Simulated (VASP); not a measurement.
Write the native input for VASP 6.6.1 that does the following.

| Item | Value |
| --- | --- |
| Task | relaxation of cell and atoms |
| Functional | PBE |
| Potentials or basis | VASP PAW PBE potentials, release 64 (Si, Sb, Se) |
| Cutoff | 500 eV |
| k mesh | 6 × 6 × 3 |
| Occupations | gaussian, width 0.2 eV |
| Spin | no spin polarisation |
| Dipole correction | no |
| Further INCAR settings | ALGO = Normal; EDIFF = 1e-07; IBRION = 2; EDIFFG = -0.08; NSW = 36; ISIF = 3 |

The structure of SiSbSe lies in POSCAR:

```
SiSbSe
1.0
    3.3708633600      0.0000000000      0.0000000000
    0.0000000000      3.3708633600      0.0000000000
    0.0000000000      0.0000000000      6.2124494800
Si Sb Se
1 1 1
Direct
    0.5000000000      0.5000000000      0.9857802300
    0.5000000000      0.5000000000      0.2868188700
    0.0000000000      0.0000000000      0.2482666000
```

The cell was generated, and may not be a known phase.

These files were run (other wordings do the same):

INCAR

```
PREC = Accurate ; ENCUT = 500
EDIFF = 1E-7 ; ISMEAR = 0
SIGMA = 0.2 ; LREAL = F
LASPH = T ; NELM = 120
ALGO = Normal ; ISIF = 3
LWAVE = F ; LCHARG = F
GGA = PE ; IBRION = 2
NSW = 36 ; EDIFFG = -0.08
GGA_COMPAT = F ; NELMIN = 4
```

KPOINTS

```
Automatic mesh
0
Gamma
  6 6 3
```

Potentials or basis: VASP PAW PBE potentials, release 64 (Si, Sb, Se).

Run with:

```sh
$ cat potpaw_PBE.64/Si/POTCAR potpaw_PBE.64/Sb/POTCAR potpaw_PBE.64/Se/POTCAR > POTCAR
$ mpirun -np 1 vasp_std > vasp.out
```

Results of the run:

* Relaxed volume: 33.34 Å³/atom
* Relaxed cell: a = 3.379 Å, b = 3.379 Å, c = 8.762 Å, α = 90.00°, β = 90.00°, γ = 90.00°
* Space group after relaxing (to 0.1 Å): P4mm (No. 99)
* Pressure after relaxing: -0.2 GPa
* Largest force after relaxing: 0.052 eV/Å
* Band gap on the k mesh: zero (an odd number of electrons rules out a gap without spin polarisation)

Caveat: the volume moved by over 15 % at a fixed basis, so the end points are rough; spin-orbit coupling is left out, which moves the levels of the heavy elements; this functional lacks dispersion, which binds layers or chains, so the pressure and a relaxed spacing across them are unreliable; an odd number of electrons without spin polarisation forces a metal; a magnetic or distorted state may lie lower; the relaxation stopped at a loose force limit of 0.08 eV/Å, so its end isn't a converged minimum.

Run time: 8.9 min on 1 thread of Intel Xeon 8481C (shared host), peak memory 0.21 GiB.
